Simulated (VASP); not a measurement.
# Al3W4O16 (a cell with a defect) in VASP: single point with PBE

Aim: the single point of Al3W4O16 (a cell with a defect) with PBE.

All numbers are computed with VASP 6.6.1; they aren't measurements. Logs are shortened: lines on timing, memory, paths and dates and some standing lists are left out, and cuts for length are marked.

### 1 The cell of the first run

The cell holds a defect, 23 atoms: a = 5.371 Å, b = 5.371 Å, c = 9.105 Å, α = 88.06°, β = 88.06°, γ = 64.35°.

### 2 Single point, PBE

Input file INCAR:

```
  PREC = Accurate
  ENCUT = 520
  EDIFF = 1E-6
  ISMEAR = -1
  SIGMA = 0.05
  LREAL = F
  LASPH = T
  NELM = 120
  ALGO = Normal
  ISIF = 2
  LWAVE = F
  LCHARG = F
  GGA = PE
  NBANDS = 98
  GGA_COMPAT = F
```

Input file KPOINTS:

```
regular mesh
0
Gamma
  3 3 2
```

Input file POSCAR:

```
Al3W4O16
1.0
    4.5459190000      2.8596840000      0.0000000000
    4.5459190000     -2.8596840000      0.0000000000
    0.3638140000      0.0000000000     -9.0975940000
Al W O
3 4 16
Direct
    0.2502933027      0.2504887788      0.2493230628
    0.7502672005      0.7505343629      0.2493544997
   -0.2497966841      0.7505750353      0.7493476847
    0.7476151323      0.2545613544     -0.0056571001
    0.2542034818      0.7474432944     -0.0058906783
    0.7532731760      0.2465196326      0.5045129514
    0.2463001983      0.7532264881      0.5043968768
    0.4042289949      0.9057907060      0.3472448869
    0.0962573367      0.5952341467      0.1514365227
    0.5950048648      0.0965340548      0.1514457559
    0.9055465173      0.4045135360      0.3472326859
    0.0985635442      0.0986590093      0.1010852979
    0.9038255435      0.9040787184      0.3900885223
    0.4020797497      0.4022629868      0.3975962216
    0.5967021388      0.5969616081      0.1085865120
    0.4190242948      0.8690628305      0.8535715047
    0.0814387547      0.6320226654      0.6451103446
    0.6317226761      0.0817388317      0.6451010014
    0.8687946594      0.4193401043      0.8535754618
    0.1089323119      0.1090802303      0.5899955527
    0.8957143963      0.8960441530      0.8978647541
    0.3917374760      0.3918168554      0.9086744253
    0.6047738728      0.6050263482      0.6008322640
```

Potentials or basis: VASP PAW PBE potentials, release 64 (Al, W_sv, O).

The run is started by

```
$ cat potpaw_PBE.64/Al/POTCAR potpaw_PBE.64/W_sv/POTCAR potpaw_PBE.64/O/POTCAR > POTCAR
$ mpirun -np 1 vasp_std > vasp.out
```

OUTCAR:

```text
PREC = Accurate
   ENCUT = 520
   EDIFF = 1E-6
   ISMEAR = -1
   LREAL = F
   LASPH = T
   NELM = 120
   ISIF = 2
   GGA = PE

 ion  position               nearest neighbor table
   1  0.250  0.250  0.249-  10 1.88   8 1.88   9 1.88  11 1.88  12 1.97  14 1.97   2 2.86   2 2.86

   2  0.750  0.751  0.249-  11 1.88  10 1.88   9 1.88   8 1.88  13 1.93  15 1.93   1 2.86   1 2.86

   3  0.750  0.751  0.749-  16 1.85  18 1.85  19 1.85  17 1.85  23 1.93  21 1.93   5 3.42   6 3.42
                             4 3.42   7 3.42
   4  0.748  0.255  0.994-  19 1.79  22 1.91  21 1.96  10 1.97  12 1.97  15 1.98   5 2.82   5 2.90
                             3 3.42
   5  0.254  0.747  0.994-  16 1.79  22 1.91  21 1.96   9 1.97  15 1.98  12 1.98   4 2.82   4 2.90
                             3 3.42
   6  0.753  0.247  0.505-  18 1.79  20 1.91  23 1.96  11 1.97  13 1.98  14 1.98   7 2.82   7 2.90
                             3 3.42
   7  0.246  0.753  0.504-  17 1.79  20 1.91  23 1.96   8 1.97  14 1.98  13 1.98   6 2.82   6 2.90
                             3 3.42
   8  0.404  0.906  0.347-   1 1.88   2 1.88   7 1.97
   9  0.096  0.595  0.151-   1 1.88   2 1.88   5 1.97
  10  0.595  0.097  0.151-   1 1.88   2 1.88   4 1.97
  11  0.906  0.405  0.347-   1 1.88   2 1.88   6 1.97
  12  0.099  0.099  0.101-   1 1.97   4 1.97   5 1.98
  13  0.904  0.904  0.390-   2 1.93   7 1.98   6 1.98
  14  0.402  0.402  0.398-   1 1.97   7 1.98   6 1.98
  15  0.597  0.597  0.109-   2 1.93   4 1.98   5 1.98
  16  0.419  0.869  0.854-   5 1.79   3 1.85
  17  0.081  0.632  0.645-   7 1.79   3 1.85
  18  0.632  0.082  0.645-   6 1.79   3 1.85
  19  0.869  0.419  0.854-   4 1.79   3 1.85
  20  0.109  0.109  0.590-   6 1.91   7 1.91
  21  0.896  0.896  0.898-   3 1.93   5 1.96   4 1.96
  22  0.392  0.392  0.909-   5 1.91   4 1.91
  23  0.605  0.605  0.601-   3 1.93   6 1.96   7 1.96

  LATTYP: Found a base centered monoclinic cell.
 ALAT       =     9.0918380000
 B/A-ratio  =     0.6290662020
 C/A-ratio  =     1.0014328873
 COS(beta)  =    -0.0399581956

  Lattice vectors:

 A1 = (  -4.5459190000,  -2.8596840000,   0.0000000000)
 A2 = (  -4.5459190000,   2.8596840000,   0.0000000000)
 A3 = (   0.3638140000,   0.0000000000,  -9.0975940000)

Analysis of symmetry for initial positions (statically):
=====================================================================
 Subroutine PRICEL returns:
 Original cell was already a primitive cell.

 Routine SETGRP: Setting up the symmetry group for a
 base centered monoclinic supercell.
[... 149 lines left out ...]
   NSW    =      0    number of steps for IOM
   IBRION =     -1    ionic relax: 0-MD 1-quasi-New 2-CG
   NFREE  =      0    steps in history (QN), initial steepest desc. (CG)
   ISIF   =      2    stress and relaxation
   ISYM   =      2    0-nonsym 1-usesym 2-fastsym
   POTIM  = 0.5000    time-step for ionic-motion
   TEBEG  =    0.0;   TEEND  =   0.0 temperature during run
   PSTRESS=    0.0 pullay stress
   NELECT =     161.0000    total number of electrons
   NUPDOWN=      -1.0000    fix difference up-down
   EMIN   =  10.00;   EMAX   =-10.00  energy-range for DOS
   EFERMI =   0.00;   METHOD = LEGACY
   ISMEAR =    -1;   SIGMA  =   0.05  broadening in eV -4-tet -1-fermi 0-gaus
   EFERMI_NEDOS =   21; number of points for ismear=-14 and -15
   IALGO  =     38    algorithm
   IMIX   =      4    mixing-type and parameters
     AMIX     =   0.40;   BMIX     =  1.00
     AMIX_MAG =   1.60;   BMIX_MAG =  1.00
  volume/ion in A,a.u.               =      10.28        69.40
  Fermi-wavevector in a.u.,A,eV,Ry     =   1.440074  2.721345 28.215926  2.073812
  Thomas-Fermi vector in A             =   2.558858
   LORBIT       =      0    0 simple, 1 ext, 2 COOP (PROOUT), +10 PAW based schemes
   GGA     = PE    functional components
   LHFCALC =     F    Hartree Fock is set to
   AEXX    =    0.0000 exact exchange contribution
   IVDW    =     0    specifies the selected vdW correction
   LEPSILON=     F    determine dielectric tensor
   LRPA    =     F    only Hartree local field effects (RPA)
 non-spin polarized calculation
  energy-cutoff  :      520.00
  volume of cell :      236.54
 maximum number of plane-waves:      6419
   NGX = 19   NGY = 19   NGZ = 33

 number of electron     161.0000010 magnetization

 Free energy of the ion-electron system (eV)
  ---------------------------------------------------
  ext. energy  EPLUGINS =         0.00000000
  ---------------------------------------------------
  free energy    TOTEN  =      -194.69603399 eV

  energy without entropy =     -194.66274166  energy(sigma->0) =     -194.67938783

 E-fermi :   5.9012     XC(G=0): -11.4051

 val. band max:        5.8885769029   @ k =   0.3333   0.3333   0.5000
 cond. band min:       6.5698230898   @ k =   0.3333   0.0000   0.0000
 fundamental gap:      0.6812461870
 Fermi energy:         5.9011815708

 k-point     1 :       0.0000    0.0000    0.0000
  band No.  band energies     occupation
      1     -70.0402      2.00000
      2     -70.0401      2.00000
      3     -70.0011      2.00000
      4     -70.0011      2.00000
      5     -34.8567      2.00000
      6     -34.8563      2.00000
[... 939 lines left out ...]
     91       8.7820      0.00000
     92       8.8587      0.00000
 [bands above 92 left out]

------------------------ aborting loop because EDIFF is reached ----------------------------------------

  FORCE on cell =-STRESS in cart. coord.  units (eV):
  Direction    XX          YY          ZZ          XY          YZ          ZX
  --------------------------------------------------------------------------------------
  -------------------------------------------------------------------------------------
  Total       16.2804891     25.8358457     17.4610456     -0.0004524     -0.0008557      2.0503058
  in kB      110.2761875    174.9995685    118.2727090     -0.0030641     -0.0057959     13.8877836
  external PRESSURE =     134.5161550 kB  Pullay stress =       0.0000000 kB

 VOLUME and BASIS-vectors are now :
 -----------------------------------------------------------------------------
  energy-cutoff  :      520.00
  volume of cell :      236.54
      direct lattice vectors                 reciprocal lattice vectors
     4.545919000  2.859684000  0.000000000     0.109988761  0.174844493  0.004398465
     4.545919000 -2.859684000  0.000000000     0.109988761 -0.174844493  0.004398465
     0.363814000  0.000000000 -9.097594000     0.000000000  0.000000000 -0.109919172

 POSITION                                       TOTAL-FORCE (eV/Angst)
 -----------------------------------------------------------------------------------
      2.36722     -0.00056     -2.26824        -0.000489     -0.000387     -0.001754
      6.91324     -0.00076     -2.26853        -0.000997     -0.000890      0.000889
      7.09504     -0.00106     -6.81726         0.000643     -0.000187      0.000602
      4.91757      1.40998     -9.04613        -0.103948      0.077645     -0.170450
      4.91508     -1.41051     -9.04400        -0.101057     -0.079362     -0.172251
      4.72853      1.44916     -4.58985         0.101968     -0.079269      0.172166
[... 15 lines left out ...]
      3.89256     -0.00023     -8.26675        -0.210962      0.002072      0.168688
      5.71825     -0.00072     -5.46613         0.147929     -0.000292     -0.136983
 -----------------------------------------------------------------------------------
    total drift:                                0.000068      0.000255      0.000522

  FREE ENERGIE OF THE ION-ELECTRON SYSTEM (eV)
  ---------------------------------------------------
  free  energy   TOTEN  =      -194.6960339932 eV

  energy  without entropy=     -194.6627416611  energy(sigma->0) =     -194.67938783
```

OSZICAR:

```text
N       E                     dE             d eps       ncg     rms          rms(c)
DAV:   1     0.174601029125E+04    0.17460E+04   -0.90614E+04  2008   0.172E+03
DAV:   2    -0.710327130303E+02   -0.18170E+04   -0.17404E+04  2208   0.492E+02
DAV:   3    -0.233943216622E+03   -0.16291E+03   -0.16039E+03  2190   0.153E+02
DAV:   4    -0.237817982094E+03   -0.38748E+01   -0.38560E+01  2232   0.249E+01
DAV:   5    -0.237886018396E+03   -0.68036E-01   -0.67940E-01  2288   0.332E+00    0.940E+01
DAV:   6    -0.196510261526E+03    0.41376E+02   -0.19873E+02  2318   0.604E+01    0.243E+01
DAV:   7    -0.196074139881E+03    0.43612E+00   -0.30819E+01  2216   0.252E+01    0.256E+01
DAV:   8    -0.194679382768E+03    0.13948E+01   -0.38750E+00  2184   0.116E+01    0.406E+00
DAV:   9    -0.194709798392E+03   -0.30416E-01   -0.92872E-01  2160   0.377E+00    0.121E+00
DAV:  10    -0.194694218215E+03    0.15580E-01   -0.88699E-02  2344   0.165E+00    0.626E-01
DAV:  11    -0.194695451709E+03   -0.12335E-02   -0.34281E-02  2160   0.641E-01    0.353E-01
DAV:  12    -0.194695812182E+03   -0.36047E-03   -0.10825E-02  2176   0.314E-01    0.259E-01
DAV:  13    -0.194696039031E+03   -0.22685E-03   -0.32946E-03  2160   0.204E-01    0.107E-01
DAV:  14    -0.194696038356E+03    0.67488E-06   -0.59787E-04  2160   0.109E-01    0.504E-02
DAV:  15    -0.194696036962E+03    0.13944E-05   -0.47847E-05  2208   0.365E-02    0.420E-02
DAV:  16    -0.194696034014E+03    0.29477E-05   -0.24065E-05  2200   0.237E-02    0.127E-02
DAV:  17    -0.194696033993E+03    0.20967E-07   -0.40632E-06  1792   0.104E-02
   1 F= -.19469603E+03 E0= -.19467939E+03  d E =-.332923E-01
```

Run time: 9.9 min. Hardware: 1 thread of Oxide Virtual Turin-like, shared host; peak memory 0.39 GiB.

What came out:

| Item | Value |
| --- | --- |
| Free energy | -194.6960 eV |
| Pressure | 13.5 GPa |
| Largest force | 0.329 eV/Å |
| Band gap on the k mesh | zero (an odd number of electrons rules out a gap without spin polarisation) |

Forces in eV/Å, atoms in the order of the input:
```
Al   0.000  0.000 -0.002
Al  -0.001 -0.001  0.001
Al   0.001  0.000  0.001
W   -0.104  0.078 -0.170
W   -0.101 -0.079 -0.172
W    0.102 -0.079  0.172
W    0.101  0.076  0.171
O    0.080  0.004  0.084
O   -0.078 -0.002 -0.083
O   -0.078  0.003 -0.082
O    0.078 -0.003  0.083
O    0.133  0.001 -0.130
O   -0.137  0.000  0.146
O   -0.133  0.002  0.130
O    0.138 -0.001 -0.147
O    0.228  0.038  0.234
O   -0.227 -0.037 -0.234
O   -0.228  0.038 -0.234
O    0.227 -0.037  0.234
O    0.211  0.001 -0.170
O   -0.148  0.000  0.138
O   -0.211  0.002  0.169
O    0.148  0.000 -0.137
```

Stress tensor (GPa, compression positive):
```
11.03  0.00  1.39
 0.00 17.50  0.00
 1.39  0.00 11.83
```

Levels at points of the mesh, in eV from the Fermi level:
| k point | band 78 | band 79 | band 80 | band 81 | band 82 | band 83 |
| --- | --- | --- | --- | --- | --- | --- |
| (0.00, 0.00, 0.00) | -1.76 | -1.63 | -1.10 | -0.25 | -0.05 | 1.63 |
| (0.00, 0.00, 0.50) | -1.88 | -1.52 | -1.26 | -0.15 | -0.11 | 1.65 |

Caveat: the k points lie up to 0.43 Å⁻¹ apart, too coarse for converged energies and pressures of a metal; spin-orbit coupling is left out, which moves the levels of the heavy elements; an odd number of electrons without spin polarisation forces a metal; a magnetic or distorted state may lie lower.

The gap in the log of VASP goes by the Fermi energy; the results here count the filled bands.